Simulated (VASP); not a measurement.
# KSiRu: single point with PBE

System: KSiRu, a sheet with vacuum.

```
K Si Ru
1.0
     4.55221    0.00000    0.00000
     0.00000    4.55221    0.00000
     0.00000    0.00000   28.68315
K Si Ru
1 1 1
Cartesian
  0.0000 0.0000 8.3913
  2.2761 2.2761 9.7067
  2.2761 2.2761 7.6120
```

```
Program                : VASP 6.6.1
Task                   : single point
Functional             : PBE
Potentials or basis    : VASP PAW PBE potentials, release 64 (K_sv, Si, Ru_sv)
Cutoff                 : 420 eV
k mesh                 : 10 × 10 × 1
Occupations            : gaussian, width 0.1 eV
Spin                   : no spin polarisation
Dipole correction      : yes
Further INCAR settings : ALGO = Normal; EDIFF = 1e-06; NBANDS = 22; NELMDL = -8
```

| Quantity | Value |
| --- | --- |
| Largest force | 0.029 eV/Å |
| Band gap on the k mesh | zero (an odd number of electrons rules out a gap without spin polarisation) |

Forces on the atoms (eV/Å):
```
K    0.000  0.000  0.002
Si   0.000  0.000  0.027
Ru   0.000  0.000 -0.029
```

Levels at points of the mesh, in eV from the Fermi level:
```tsv
k point	band 12	band 13	band 14	band 15	band 16	band 17	band 18	band 19
(0.00, 0.00, 0.00)	-1.49	-1.25	-0.70	-0.24	1.43	1.89	1.89	3.61
(0.50, 0.00, 0.00)	-1.54	-0.60	-0.15	0.15	0.39	1.95	2.34	2.49
(0.50, 0.50, 0.00)	-1.47	-0.46	0.11	0.50	0.67	0.67	3.13	3.13
```

It took 6 min on 1 thread of AMD EPYC 7R43 64-Core Processor (Zen 3), on a shared host, peak memory 0.52 GiB.
